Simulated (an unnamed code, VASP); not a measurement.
# One calculation of EuMn, two programs

The input INCAR:

```
PREC     = Accurate       # precision mode
ENCUT    = 520            # plane-wave cutoff, eV
EDIFF    = 1E-6           # SCF threshold, eV
ISMEAR   = 0              # smearing method
SIGMA    = 0.05           # smearing width, eV
LREAL    = F              # projectors in reciprocal space
LASPH    = T              # aspherical terms in the spheres
NELM     = 150            # most SCF steps
ALGO     = Fast           # electronic algorithm
ISIF     = 2              # what is computed and relaxed
LWAVE    = F              # write WAVECAR
LCHARG   = F              # write CHGCAR
ISPIN    = 2              # spin polarisation
MAGMOM   = 7.77 -4.35     # initial moments
LORBIT   = 11             # projections on sites
LMAXMIX  = 6              # l up to which the mixer works
LDAU     = T              # DFT+U
LDAUTYPE = 2            
LDAUL    = 3 -1           # shell
LDAUU    = 6 0            # U, eV
LDAUJ    = 0 0          
LDAUPRINT= 1            
GGA      = PE             # functional
NBANDS   = 26             # bands
```

The input KPOINTS:

```
regular mesh
0
Gamma
  8 8 8
```

POSCAR

```
EuMn
1.0
    3.7595588182      0.0000000000      0.0000000000
    0.0000000000      3.7595588182      0.0000000000
    0.0000000000      0.0000000000      3.7595588182
Eu Mn
1 1
Direct
    0.0000000000      0.0531977313      0.0000000000
    0.5000000000      0.5000000000      0.5000000000
```

Input for the unnamed code:

```yaml
crystal:
  lattice:
    - [3.7595588182, 0.0, 0.0]
    - [0.0, 3.7595588182, 0.0]
    - [0.0, 0.0, 3.7595588182]
  atoms:
    - { symbol: Eu, position: [0.0, 0.0531977313, 0.0], spin: 7.77 }
    - { symbol: Mn, position: [0.5, 0.5, 0.5], spin: -4.35 }
basis:
  ecutwfc: 420
  ecutrho_ratio: 4
kpoints:
  mp_grid: { grid: [8, 8, 8] }
hamiltonian:
  xc: pbe
  hubbard: { sites: [{ species: Eu, l: f, u_eff: 6.0 }] }
scf:
  occupations: { method: gaussian, width: 0.05 }
  lower_state_search: "off"
output:
  forces: true
  stress: true
  eigenvalues: true
  populations: true
  hubbard: { sites: [{ species: Eu, l: f }] }
  write_density: true
  write_potential: true
  elf: true
  volumetric_format: npy
magnetization:
  spin_polarized: true
checkpoint:
  read: start.run
  write: ck
  compress: false
  write_wavefunctions: false
  write_every: 100000
```

Alike in both runs: task single point; functional PBE; k mesh 8 × 8 × 8; occupations gaussian, width 0.05 eV; collinear spin; Hubbard terms Eu f U = 6.0 eV.

|  | VASP | unnamed code |
| --- | --- | --- |
| version | VASP 6.6.1 | unnamed code |
| potentials or method | VASP PAW PBE potentials, release 64 (Eu, Mn_pv) | scalar-relativistic, plane waves, PAW |
| plane-wave cutoff (eV) | 520 | 420 |
| valence electrons in the cell | 30 | 32 |

```tsv
	VASP	unnamed code	unnamed code less VASP
gap on the k mesh at the Fermi level (eV)	none	none	-
pressure (GPa)	-0.4	0.2	+0.64
traceless stress, the component that is largest in VASP (GPa)	-0.25	-0.25	+0.003
rms of the force components (eV/Å)	0.308	0.314	+0.0062
net moment per atom (μB)	1.80	1.80	+0.003
size of the moment on the site where the two differ most (μB)	6.83	7.03	+0.202
```

Site moments also hang on the region over which each program counts them. The programs project onto different local orbitals, so the same U acts differently, and such runs can settle in different states. Atom by atom the forces differ by 0.006 eV/Å (rms over components). A gap of «none» marks a metal or a gap that the smearing closes. VASP's potentials hold 30 valence electrons a cell and the unnamed code's 32, so a difference there can come from the potentials and not from the codes. The unnamed code's warnings: filled band counts differ across k points.

Neither program's run includes spin-orbit coupling.

Run times:

- unnamed code: 17 s of wall time on 2 threads of an Arm Neoverse V2, started by `dft run input.yaml --threads 2 --pin off --max-ram 2662MiB --backend cpu --events-out ev --progress --plain --runs-dir out`.

Each run was timed once on a shared host, so it is rough. A run may also have computed things that aren't shown. The unnamed code was a development build.
